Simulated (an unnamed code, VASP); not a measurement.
Two plane-wave programs on InP

Contents of INCAR:

```
  PREC = Accurate
  ENCUT = 400
  EDIFF = 1E-6
  ISMEAR = 0
  SIGMA = 0.05
  LREAL = False
  LASPH = True
  NELM = 120
  ALGO = Normal
  ISIF = 2
  LWAVE = False
  LCHARG = False
  LDIPOL = True
  IDIPOL = 3
  DIPOL = 0.5 0.5 0.380
  GGA = PE
  IVDW = 12
  NBANDS = 26
  GGA_COMPAT = False
  NELMDL = -8
```

File KPOINTS:

```
Automatic mesh
0
Gamma
  9 9 1
```

POSCAR

```
InP
1.0
    4.2024829624      0.0000000000      0.0000000000
   -2.1012414812      3.6394570044      0.0000000000
    0.0000000000      0.0000000000     18.5080511422
In P
2 2
Direct
    0.3333333333      0.6666666667      0.2703702044
    0.6666666667      1.3333333333      0.5169669712
    0.6666666667      0.3333333333      0.2431374306
    1.0000000000      1.0000000000      0.4897341974
```

Input for the unnamed code:

```yaml
crystal:
  lattice:
    - [4.2024829624, 0.0, 0.0]
    - [-2.1012414812, 3.6394570044, 0.0]
    - [0.0, 0.0, 18.5080511422]
  atoms:
    - { symbol: In, position: [0.3333333333, 0.6666666667, 0.2703702044] }
    - { symbol: P, position: [0.6666666667, 0.3333333333, 0.2431374306] }
    - { symbol: In, position: [0.6666666667, 1.3333333333, 0.5169669712] }
    - { symbol: P, position: [1.0, 1.0, 0.4897341974] }
basis:
  ecutwfc: 420
kpoints:
  mp_grid: { grid: [9, 9, 1] }
hamiltonian:
  xc: pbe
  dispersion: d3bj
scf:
  occupations: { method: gaussian, width: 0.05 }
output:
  forces: true
  eigenvalues: true
efield:
  axis: 3
  dipole_correction: true
  ramp_width: 0.04
```

Alike in both runs: task single point; functional PBE; dispersion D3(BJ); k mesh 9 × 9 × 1; occupations gaussian, width 0.05 eV; no spin polarisation.

|  | VASP | unnamed code |
| --- | --- | --- |
| version | VASP 6.6.1 | unnamed code |
| potentials or method | VASP PAW PBE potentials, release 64 (In_d, P), cutoff 400 eV | scalar-relativistic, plane waves, PAW |
| valence electrons in the cell | 36 | 36 |

```csv
,VASP,unnamed code,unnamed code less VASP
gap on the k mesh at the Fermi level (eV),0.36,0.35,-0.017
least direct gap on the mesh (eV),0.49,0.49,-0.004
rms of the force components (eV/Å),0.041,0.042,+0.0004
```

Time and hardware:

- unnamed code: 15 s of wall time on 1 thread of an Arm Neoverse N1, started by `dft run input.yaml --threads 1 --pin off --max-ram 3072MiB --backend cpu --events-out ev --progress --plain --runs-dir out`.

Each time is that of a single run on a host shared with other jobs, which can slow it. A time includes anything else that the run computed. The unnamed code was a development build.
